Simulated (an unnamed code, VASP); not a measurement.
Two plane-wave programs on Si2Ge

```xyz
12
Lattice="5.4347 0.0000 0.0328 0.0000 2.5405 0.0000 -0.0865 0.0000 14.3371" Properties=species:S:1:pos:R:3 pbc="T T T"
Si    0.0000    0.0000    0.0000
Si    2.7173    0.0000    0.0164
Si    4.0018    0.0000   12.1117
Si    1.2875    0.0000   12.0951
Si    4.0607    0.0000    2.2748
Si    1.3464    0.0000    2.2581
Si    4.0377    0.0000    7.1929
Si    1.3105    0.0000    7.1770
Ge   -0.0575    0.0000    9.6232
Ge    2.6600    0.0000    9.6271
Ge    5.4057    0.0000    4.7466
Ge    2.6882    0.0000    4.7428
```

Change from the starting cell: the structure that the rattled cell fell into.

Alike in both runs: functional PBE; k mesh 8 × 14 × 4; occupations gaussian, width 0.1 eV; no spin polarisation.

The unnamed code relaxed the structure, and its values are those at the end. VASP's run is a single point on that final structure, the one shown.

|  | VASP | unnamed code |
| --- | --- | --- |
| version | VASP 6.6.1 | unnamed code |
| potentials or method | VASP PAW PBE potentials, release 64 (Si, Ge_d) | scalar-relativistic, plane waves, PAW |
| plane-wave cutoff (eV) | 500 | 420 |
| valence electrons in the cell | 88 | 88 |

|  | VASP | unnamed code | unnamed code less VASP |
| --- | --- | --- | --- |
| gap on the k mesh at the Fermi level (eV) | none | none | - |
| pressure (GPa) | -0.4 | 0.0 | +0.41 |

A gap of «none» marks a metal or a gap that the smearing closes. The functional is the same, so the differences come from potentials, cutoffs and numerics.

Cost of the runs:

- unnamed code: 6.3 min of wall time on 1 thread of an Intel Xeon 6975P-C (Granite Rapids), started by `dft run input.yaml --threads 1 --pin off --max-ram 2560MiB --backend cpu --events-out ev --progress --plain --runs-dir out`.

Each time is that of a single run on a shared host, so it is rough. The unnamed code's time covers its whole relaxation, of 8 steps. The unnamed code was a development build.
